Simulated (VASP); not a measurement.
Nd4S: single point with PBE

The system is Nd4S.

```xyz
5
Lattice="5.5095 0.0000 0.0000 0.0000 5.5095 0.0000 0.0000 0.0000 5.5095" Properties=species:S:1:pos:R:3 pbc="T T T"
Nd    0.0000    2.7548    2.7548
Nd    2.7548    2.7548    0.0000
Nd    2.7548    0.0000    2.7548
Nd    0.0000    0.0000    0.0000
S     2.7548    2.7548    2.7548
```

The cell was built from a structure type or drawn by symmetry, and may not be a known phase.

```yaml
Program: VASP 6.6.1
Task: single point
Functional: PBE
Potentials_or_basis: VASP PAW PBE potentials, release 64 (Nd_3, S), 4f in core
Cutoff: 500 eV
k_mesh: 4 × 4 × 4
Occupations: gaussian, width 0.1 eV
Spin: no spin polarisation
Dipole_correction: no
Mended: yes
Further_INCAR_settings: ALGO = Normal; EDIFF = 1e-06; NBANDS = 33
```

* Pressure: 0.4 GPa
* Band gap on the k mesh: zero (bands 25 and 26 overlap by 2.44 eV)

Levels at points of the mesh, in eV from the Fermi level:
| k point | band 22 | band 23 | band 24 | band 25 | band 26 | band 27 |
| --- | --- | --- | --- | --- | --- | --- |
| (0.00, 0.00, 0.00) | -1.51 | -1.51 | -1.24 | -1.24 | -1.24 | 1.17 |
| (0.50, 0.00, 0.00) | -1.46 | -0.57 | -0.57 | 0.00 | 0.06 | 0.06 |
| (0.50, 0.50, 0.00) | -0.39 | -0.37 | -0.37 | 0.06 | 0.06 | 0.37 |
| (0.50, 0.50, 0.50) | -0.68 | -0.68 | -0.68 | 1.21 | 1.21 | 1.21 |

It took 19 s on 1 thread of Intel(R) Xeon(R) 6975P-C (Granite Rapids) (shared host), peak memory 0.25 GiB.

Caveat: spin-orbit coupling is left out, which moves the levels of the heavy elements; the 4f electrons are frozen in the core, so they carry no moment and show no levels; the run has no spin polarisation. With open d or f shells a metallic result of PBE can be an artefact of self-interaction; +U or a hybrid may open a gap.
